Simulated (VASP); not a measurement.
InSe:

```xyz
8
Lattice="4.0715 -0.0392 0.0030 -2.0697 3.5251 0.0425 0.0137 0.2326 18.2653" Properties=species:S:1:pos:R:3 pbc="T T T"
In   -0.0698    2.3382    3.2158
In    2.0691    1.2635   12.3285
In   -0.0125    2.4377    6.0447
In    2.0293    1.3883   15.0420
Se   -0.0184    2.5680   11.0929
Se    2.0066    1.1488    1.9356
Se   -0.0135    2.5012   16.3046
Se    2.0711    1.2279    7.2788
```

```yaml
Program: VASP 6.6.1
Task: relaxation of cell and atoms
Functional: PBE
Potentials_or_basis: VASP PAW PBE potentials, release 64 (In_d, Se)
Cutoff: 600 eV
k_mesh: 6 × 6 × 1
Occupations: gaussian, width 0.1 eV
Spin: no spin polarisation
```

At the start: pressure 1.5 GPa; volume 32.58 Å³/atom.

Task: Where does the relaxation end?

Result: Over 12 steps the energy falls by 15.9 meV/atom and the volume is 33.61 Å³/atom (+3.2 %); space group P1 (No. 1, to 0.1 Å) before, C2 (No. 5, to 0.1 Å).

Step by step:
| step | energy change (eV) | largest force (eV/Å) | pressure (GPa) | volume (Å³) |
| --- | --- | --- | --- | --- |
| 1 | 0.0000 | 0.7008 | 1.51 | 260.62 |
| 2 | -0.0905 | 0.3060 | -0.66 | 272.34 |
| 3 | -0.0931 | 0.3407 | -0.38 | 270.58 |
| 4 | -0.1107 | 0.1333 | -0.06 | 269.03 |
| 5 | -0.1118 | 0.1415 | 0.06 | 268.51 |
| 6 | -0.1180 | 0.0866 | 0.04 | 268.52 |
| 7 | -0.1216 | 0.1074 | 0.01 | 268.53 |
| 8 | -0.1217 | 0.1142 | 0.02 | 268.53 |
| 9 | -0.1249 | 0.0756 | -0.01 | 268.71 |
| 10 | -0.1258 | 0.0550 | -0.02 | 268.85 |
| 11 | -0.1259 | 0.0534 | 0.00 | 268.88 |
| 12 | -0.1271 | 0.0227 | 0.01 | 268.92 |

Final structure:
```cif
data_structure
_symmetry_space_group_name_H-M 'P 1'
_symmetry_Int_Tables_number 1
_cell_length_a 4.0896
_cell_length_b 4.0893
_cell_length_c 18.5785
_cell_angle_alpha 89.493
_cell_angle_beta 90.252
_cell_angle_gamma 120.054
_cell_volume 268.92
loop_
_atom_site_label
_atom_site_type_symbol
_atom_site_fract_x
_atom_site_fract_y
_atom_site_fract_z
_atom_site_occupancy
In1 In 0.32379 0.66048 0.17561 1
In2 In 0.67415 0.34112 0.67228 1
In3 In 0.33609 0.66504 0.32763 1
In4 In 0.66583 0.33313 0.82453 1
Se1 Se 0.34069 0.67710 0.60360 1
Se2 Se 0.65776 0.33093 0.10699 1
Se3 Se 0.33233 0.66359 0.89318 1
Se4 Se 0.66937 0.32861 0.39618 1
```

Timing: the PBE cell relaxation behind this (8 atoms in its input) needed 31 min on one MPI rank of Intel Xeon 6975P-C (Granite Rapids). Command: `mpirun -np 1 vasp_std > vasp.out`. The host was shared with other jobs.
